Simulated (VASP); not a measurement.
# HfS2 in VASP: further runs

The runs below take HfS2 through single point, with r2SCAN.

Program: VASP 6.6.1. These are calculated values, not measurements. Logs are shortened: lines on timing, memory, paths and dates and some standing lists are left out, and cuts for length are marked.

## Step 1: The cell of the first run

The cell holds a slab with vacuum, 3 atoms: a = 3.576 Å, b = 3.631 Å, c = 30.430 Å, α = 90.00°, β = 90.00°, γ = 119.50°.

## Step 2: Single point, r2SCAN (uniaxial x strain -2.0%)

Input file POSCAR:

```
HfS2
1.0
    3.5759969422      0.0000000000      0.0000000000
   -1.7879984711      3.1601063222      0.0000000000
    0.0000000000      0.0000000000     30.4302746848
Hf S
1 2
Direct
    0.0000000000      0.0000000000      0.2957580927
    0.3319158161      0.6638316323      0.3433329225
    0.6680841839      0.3361683677      0.2481832629
```

Input file INCAR.step1:

```
  PREC = Accurate
  ENCUT = 440
  ISMEAR = 0
  SIGMA = 0.01
  LREAL = False
  LASPH = True
  NELM = 120
  LDIPOL = True
  IDIPOL = 3
  DIPOL = 0.5 0.5 0.296
  NBANDS = 18
  GGA = PE
  ALGO = Normal
  EDIFF = 1E-5
  LWAVE = True
  LCHARG = False
  GGA_COMPAT = False
  NELMDL = -8
```

Input file INCAR.step2:

```
  PREC = Accurate
  ENCUT = 440
  EDIFF = 1E-6
  ISMEAR = 0
  SIGMA = 0.01
  LREAL = False
  LASPH = True
  NELM = 120
  ALGO = Normal
  ISIF = 2
  LWAVE = False
  LCHARG = False
  LDIPOL = True
  IDIPOL = 3
  DIPOL = 0.5 0.5 0.296
  METAGGA = R2SCAN
  LMIXTAU = True
  NBANDS = 18
  ISTART = 1
  GGA_COMPAT = False
```

Input file KPOINTS:

```
Automatic mesh
0
Gamma
  12 12 1
```

Potentials or basis: VASP PAW PBE potentials, release 64 (Hf_pv, S).

Run with:

```bash
$ cat potpaw_PBE.64/Hf_pv/POTCAR potpaw_PBE.64/S/POTCAR > POTCAR
$ cp INCAR.step1 INCAR
$ mpirun -np 1 vasp_std > vasp.out
$ cp INCAR.step2 INCAR
$ mpirun -np 1 vasp_std > vasp.out
```

OUTCAR:

```text
PREC = Accurate
   ENCUT = 440
   EDIFF = 1E-6
   ISMEAR = 0
   LREAL = False
   LASPH = True
   NELM = 120
   ISIF = 2
   METAGGA = R2SCAN
   ISTART = 1

 ion  position               nearest neighbor table
   1  0.000  0.000  0.296-   2 2.53   3 2.53   3 2.53   2 2.53   3 2.55   2 2.55
   2  0.332  0.664  0.343-   1 2.53   1 2.53   1 2.55
   3  0.668  0.336  0.248-   1 2.53   1 2.53   1 2.55

  LATTYP: Found a base centered orthorhombic cell.
 ALAT       =     3.5759969422
 B/A-ratio  =     1.7673987832
 C/A-ratio  =     8.5095919199

  Lattice vectors:

 A1 = (   1.7879984711,  -3.1601063222,   0.0000000000)
 A2 = (   1.7879984711,   3.1601063222,   0.0000000000)
 A3 = (   0.0000000000,   0.0000000000,  30.4302746848)

Analysis of symmetry for initial positions (statically):
=====================================================================
 Subroutine PRICEL returns:
 Original cell was already a primitive cell.

 Routine SETGRP: Setting up the symmetry group for a
 base centered orthorhombic supercell.

 Subroutine GETGRP returns: Found  4 space group operations
 (whereof  2 operations were pure point group operations)
 out of a pool of  8 trial point group operations.

The static configuration has the point symmetry C_1h.
 The point group associated with its full space group is C_2h.

Analysis of symmetry for dynamics (positions and initial velocities):
=====================================================================
 Subroutine PRICEL returns:
 Original cell was already a primitive cell.

 Routine SETGRP: Setting up the symmetry group for a
 base centered orthorhombic supercell.

 Subroutine GETGRP returns: Found  4 space group operations
 (whereof  2 operations were pure point group operations)
 out of a pool of  8 trial point group operations.

The dynamic configuration has the point symmetry C_1h.
 The point group associated with its full space group is C_2h.

 Subroutine INISYM returns: Found  4 space group operations
 (whereof  2 operations are pure point group operations),
 and found     1 'primitive' translations

----------------------------------------------------------------------------------------

                                     Primitive cell

  volume of cell :     343.8782

  direct lattice vectors                    reciprocal lattice vectors
     3.575996942  0.000000000  0.000000000     0.279642297  0.158222525  0.000000000
    -1.787998471  3.160106322  0.000000000     0.000000000  0.316445049  0.000000000
     0.000000000  0.000000000 30.430274685     0.000000000  0.000000000  0.032862010

  length of vectors
     3.575996942  3.630869111 30.430274685     0.321300765  0.316445049  0.032862010

  position of ions in fractional coordinates (direct lattice)
     0.000000000  0.000000000  0.295758093
     0.331915816  0.663831632  0.343332922
     0.668084184  0.336168368  0.248183263

  ion indices of the primitive-cell ions
   primitive index   ion index
                 1           1
                 2           2
                 3           3

----------------------------------------------------------------------------------------

 KPOINTS: Automatic mesh

Automatic generation of k-mesh.
 Grid dimensions read from file:
 generate k-points for:   12   12    1

 Generating k-lattice:

  Cartesian coordinates                     Fractional coordinates (reciprocal lattice)
     0.023303525  0.013185210  0.000000000     0.083333333 -0.000000000  0.000000000
     0.000000000  0.026370421  0.000000000     0.000000000  0.083333333  0.000000000
     0.000000000  0.000000000  0.032862010     0.000000000  0.000000000  1.000000000

  Length of vectors
     0.026775064  0.026370421  0.032862010

  Shift w.r.t. Gamma in fractional coordinates (k-lattice)
     0.000000000  0.000000000  0.000000000

 Subroutine IBZKPT returns following result:
 ===========================================

 Found     43 irreducible k-points:

 Following reciprocal coordinates:
            Coordinates               Weight
  0.000000  0.000000  0.000000      1.000000
  0.083333  0.000000  0.000000      4.000000
  0.166667  0.000000  0.000000      4.000000
  0.250000  0.000000  0.000000      4.000000
  0.333333  0.000000  0.000000      4.000000
  0.416667  0.000000  0.000000      4.000000
[... 16 lines left out ...]
  0.333333  0.166667  0.000000      4.000000
  0.416667  0.166667  0.000000      4.000000
 [... further k-points ...]
   k-points           NKPTS =     43   k-points in BZ     NKDIM =     43   number of bands    NBANDS=     18
   number of dos      NEDOS =    301   number of ions     NIONS =      3
   total plane-waves  NPLWV = 141120
   dimension x,y,z NGX =    24 NGY =   28 NGZ =  210
   dimension x,y,z NGXF=    48 NGYF=   56 NGZF=  420
   ions per type =               1   2
   NGX,Y,Z   is equivalent  to a cutoff of  11.16, 12.82, 11.47 a.u.
   NGXF,Y,Z  is equivalent  to a cutoff of  22.31, 25.64, 22.95 a.u.
 SYSTEM =  unknown system
   PREC   = accura    normal or accurate (medium, high low for compatibility)
   ISTART =      1    job   : 0-new  1-cont  2-samecut
   ICHARG =      0    charge: 1-file 2-atom 10-const
   ISPIN  =      1    spin polarized calculation?
   LNONCOLLINEAR =      F non collinear calculations
   LSORBIT =      F    spin-orbit coupling
   LASPH  =      T    aspherical Exc in radial PAW
   ENCUT  =  440.0 eV  32.34 Ry    5.69 a.u.   6.12  6.21 52.05*2*pi/ulx,y,z
   NELM   =    120;   NELMIN=  2; NELMDL=  0     # of ELM steps
   EDIFF  = 0.1E-05   stopping-criterion for ELM
   LREAL  =      F    real-space projection
   EDIFFG = 0.1E-04   stopping-criterion for IOM
   NSW    =      0    number of steps for IOM
   IBRION =     -1    ionic relax: 0-MD 1-quasi-New 2-CG
   NFREE  =      0    steps in history (QN), initial steepest desc. (CG)
   ISIF   =      2    stress and relaxation
   ISYM   =      2    0-nonsym 1-usesym 2-fastsym
   POTIM  = 0.5000    time-step for ionic-motion
   TEBEG  =    0.0;   TEEND  =   0.0 temperature during run
   PSTRESS=    0.0 pullay stress
   NELECT =      22.0000    total number of electrons
   NUPDOWN=      -1.0000    fix difference up-down
   EMIN   =  10.00;   EMAX   =-10.00  energy-range for DOS
   EFERMI =   0.00;   METHOD = LEGACY
   ISMEAR =     0;   SIGMA  =   0.01  broadening in eV -4-tet -1-fermi 0-gaus
   EFERMI_NEDOS =   21; number of points for ismear=-14 and -15
   IALGO  =     38    algorithm
   IMIX   =      4    mixing-type and parameters
     AMIX     =   0.40;   BMIX     =  1.00
     AMIX_MAG =   1.60;   BMIX_MAG =  1.00
  volume/ion in A,a.u.               =     114.63       773.53
  Fermi-wavevector in a.u.,A,eV,Ry     =   0.654758  1.237313  5.832927  0.428708
  Thomas-Fermi vector in A             =   1.725418
   LORBIT       =      0    0 simple, 1 ext, 2 COOP (PROOUT), +10 PAW based schemes
   METAGGA = R2SCAN    functional components
   LHFCALC =     F    Hartree Fock is set to
   AEXX    =    0.0000 exact exchange contribution
   IVDW    =     0    specifies the selected vdW correction
   LEPSILON=     F    determine dielectric tensor
   LRPA    =     F    only Hartree local field effects (RPA)
 non-spin polarized calculation
 Gauss-broadening in eV      SIGMA  =   0.01
  energy-cutoff  :      440.00
  volume of cell :      343.88
 maximum number of plane-waves:      7243
   NGX = 13   NGY = 13   NGZ =105

 number of electron      21.9999999 magnetization

 dipolmoment           0.000000      0.000000      0.000001 electrons x Angstroem

 Free energy of the ion-electron system (eV)
  ---------------------------------------------------
  ext. energy  EPLUGINS =         0.00000000
  ---------------------------------------------------
  free energy    TOTEN  =       -66.57938864 eV

  energy without entropy =      -66.57938864  energy(sigma->0) =      -66.57938864

 E-fermi :  -4.6853     XC(G=0):  -2.1624

 val. band max:       -4.7383811751   @ k =   0.0000   0.0000   0.0000
 cond. band min:      -3.2339342700   @ k =   0.0000   0.5000   0.0000
 fundamental gap:      1.5044469051
 Fermi energy:        -4.6852716418

 k-point     1 :       0.0000    0.0000    0.0000
  band No.  band energies     occupation
      1     -36.5294      2.00000
      2     -36.4165      2.00000
      3     -36.4123      2.00000
      4     -18.2260      2.00000
      5     -16.7702      2.00000
      6      -8.9814      2.00000
[... 10 lines left out ...]
     17       1.4311      0.00000
     18       1.8257      0.00000

 k-point     2 :       0.0833    0.0000    0.0000
  band No.  band energies     occupation
      1     -36.5266      2.00000
      2     -36.4278      2.00000
      3     -36.4185      2.00000
      4     -18.1406      2.00000
      5     -16.7757      2.00000
      6      -8.8871      2.00000
[... 10 lines left out ...]
     17       1.6547      0.00000
     18       1.9918      0.00000

 k-point     3 :       0.1667    0.0000    0.0000
  band No.  band energies     occupation
      1     -36.5190      2.00000
      2     -36.4664      2.00000
      3     -36.4276      2.00000
      4     -17.9006      2.00000
      5     -16.7899      2.00000
      6      -8.6330      2.00000
[... 10 lines left out ...]
     17       2.1624      0.00000
     18       2.3667      0.00000

 k-point     4 :       0.2500    0.0000    0.0000
  band No.  band energies     occupation
      1     -36.5228      2.00000
      2     -36.5048      2.00000
      3     -36.4395      2.00000
      4     -17.5585      2.00000
      5     -16.8007      2.00000
      6      -8.4712      2.00000
[... 10 lines left out ...]
     17       2.7433      0.00000
     18       2.8878      0.00000

 k-point     5 :       0.3333    0.0000    0.0000
  band No.  band energies     occupation
      1     -36.5729      2.00000
      2     -36.4964      2.00000
      3     -36.4512      2.00000
      4     -17.2290      2.00000
      5     -16.7625      2.00000
      6      -8.8717      2.00000
[... 10 lines left out ...]
     17       2.5921      0.00000
     18       3.5180      0.00000

 k-point     6 :       0.4167    0.0000    0.0000
  band No.  band energies     occupation
      1     -36.6106      2.00000
      2     -36.4891      2.00000
      3     -36.4593      2.00000
      4     -17.0786      2.00000
      5     -16.6108      2.00000
      6      -9.4249      2.00000
[... 307 lines left out ...]
 k-point    21 :       0.1667    0.1667    0.0000
  band No.  band energies     occupation
      1     -36.5320      2.00000
      2     -36.5021      2.00000
      3     -36.4544      2.00000
      4     -17.3926      2.00000
      5     -16.8161      2.00000
      6      -8.3059      2.00000
[... 10 lines left out ...]
     17       3.0568      0.00000
     18       3.2234      0.00000

 k-point    22 :       0.2500    0.1667    0.0000
  band No.  band energies     occupation
      1     -36.5665      2.00000
      2     -36.4928      2.00000
      3     -36.4759      2.00000
      4     -17.0797      2.00000
      5     -16.7985      2.00000
      6      -8.6810      2.00000
[... 10 lines left out ...]
     17       3.5240      0.00000
     18       3.8240      0.00000

 k-point    23 :       0.3333    0.1667    0.0000
  band No.  band energies     occupation
      1     -36.5936      2.00000
      2     -36.4924      2.00000
      3     -36.4843      2.00000
      4     -16.9422      2.00000
      5     -16.6647      2.00000
      6      -9.1309      2.00000
[... 10 lines left out ...]
     17       3.2247      0.00000
     18       3.6524      0.00000

 k-point    24 :       0.4167    0.1667    0.0000
  band No.  band energies     occupation
      1     -36.6063      2.00000
      2     -36.4978      2.00000
      3     -36.4802      2.00000
      4     -16.9240      2.00000
      5     -16.5697      2.00000
      6      -9.3249      2.00000
[... 10 lines left out ...]
     17       3.2667      0.00000
     18       3.5203      0.00000

 [... further k-points ...]

------------------------ aborting loop because EDIFF is reached ----------------------------------------

 vacuum level on the upper side and lower side of the slab       (xc-potential included)        -0.004        -0.004

  FORCE on cell =-STRESS in cart. coord.  units (eV):
  Direction    XX          YY          ZZ          XY          YZ          ZX
  --------------------------------------------------------------------------------------
  -------------------------------------------------------------------------------------
  Total        0.9636716     -0.1205873     -0.2789383      0.0000000      0.0066868      0.0000000
  in kB        4.4898820     -0.5618332     -1.2996129      0.0000000      0.0311545      0.0000000
  external PRESSURE =       0.8761453 kB  Pullay stress =       0.0000000 kB

 VOLUME and BASIS-vectors are now :
 -----------------------------------------------------------------------------
  energy-cutoff  :      440.00
  volume of cell :      343.88
      direct lattice vectors                 reciprocal lattice vectors
     3.575996942  0.000000000  0.000000000     0.279642297  0.158222525  0.000000000
    -1.787998471  3.160106322  0.000000000     0.000000000  0.316445049  0.000000000
     0.000000000  0.000000000 30.430274685     0.000000000  0.000000000  0.032862010

 POSITION                                       TOTAL-FORCE (eV/Angst)
 -----------------------------------------------------------------------------------
      0.00000      0.00000      9.00000        -0.000000      0.000000      0.000000
     -0.00000      2.09778     10.44772         0.000000      0.002405     -0.086473
      1.78800      1.06233      7.55228         0.000000     -0.002405      0.086473
 -----------------------------------------------------------------------------------
    total drift:                                0.000001      0.000003      0.000207

  FREE ENERGIE OF THE ION-ELECTRON SYSTEM (eV)
  ---------------------------------------------------
  free  energy   TOTEN  =       -66.5793886386 eV

  energy  without entropy=      -66.5793886386  energy(sigma->0) =      -66.57938864

 vacuum level on the upper side and lower side of the slab         1.860         1.858
```

Run time: 24 min. Hardware: 1 thread of Oxide Virtual Turin-like, shared host; peak memory 0.49 GiB.

What came out:

```
Free energy            : -66.5794 eV
Largest force          : 0.087 eV/Å
Band gap on the k mesh : 1.50 eV (least direct gap 2.27 eV)
```

Forces on the atoms (eV/Å):
```
Hf   0.000  0.000  0.000
S    0.000  0.002 -0.086
S    0.000 -0.002  0.086
```

Levels at points of the mesh, in eV from the valence-band top:
```csv
k point,band 7,band 8,band 9,band 10,band 11,band 12,band 13,band 14,band 15,band 16
"(0.00, 0.00, 0.00)",-2.85,-2.71,-0.99,-0.12,0.00,2.27,2.45,3.16,6.04,6.10
"(0.50, 0.00, 0.00)",-3.20,-2.63,-2.43,-1.40,-1.22,1.53,4.47,4.78,6.62,6.81
"(0.00, 0.50, 0.00)",-3.22,-2.47,-2.42,-1.47,-1.06,1.50,4.50,4.63,6.62,6.93
```

Caveat: the cell differs from its parent crystal (uniaxial x strain -2.0%); the PAW data sets were made with another functional, which shifts forces and pressure a little; spin-orbit coupling is left out, which moves the levels of the heavy elements.

[end of part 1 of 2]
